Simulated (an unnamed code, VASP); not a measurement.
## Two plane-wave programs on K2S

```
K S
1.0
     0.00000    3.59528    3.59528
     3.59528    0.00000    3.59528
     3.59528    3.59528    0.00000
K S
2 1
Direct
  0.75000 0.75000 0.75000
  0.25000 0.25000 0.25000
  0.00000 0.00000 0.00000
```

Alike in both runs: functional LDA; k mesh 8 × 8 × 8; occupations gaussian, width 0.02 eV; no spin polarisation.

The unnamed code relaxed the structure, and its values are those at the end. VASP's run is a single point on that final structure, the one shown.

|  | VASP | unnamed code |
| --- | --- | --- |
| version | VASP 6.6.1 | unnamed code |
| potentials or method | VASP PAW LDA potentials, release 64 (K_sv, S) | scalar-relativistic, plane waves, PAW |
| plane-wave cutoff (eV) | 500 | 420 |
| valence electrons in the cell | 24 | 24 |

The unnamed code gave:

```
gap on the k mesh at the Fermi level (eV) : 2.31
least direct gap on the mesh (eV)         : 2.62
pressure (GPa)                            : 0.0
```

**Question.** Estimate VASP's values.

**Answer.** gap on the k mesh at the Fermi level (eV): 2.32; least direct gap on the mesh (eV): 2.62; pressure (GPa): 0.1.

The unnamed code warns that its potentials were made for another functional, while VASP's fit it. LDA's correlation is that of Perdew and Zunger in VASP and of Perdew and Wang (1992) in the unnamed code.

How long it took:

|  | unnamed code | VASP |
| --- | --- | --- |
| wall time | 3.1 s | not given |
| run on | 2 threads | 1 core |
| processor | Arm Neoverse V1 | AMD EPYC 7R13 (Zen 3) |
| launch command | `dft run input.yaml --threads 2 --pin off --max-ram 5120MiB --backend cpu --events-out ev --progress --plain --runs-dir out` | `mpirun -np 1 vasp_std > vasp.out` |

Each time is that of a single run on a host shared with other jobs, which can slow it. The unnamed code's time covers its whole relaxation, of 2 steps. The unnamed code was a development build. These times show the scale of the cost.
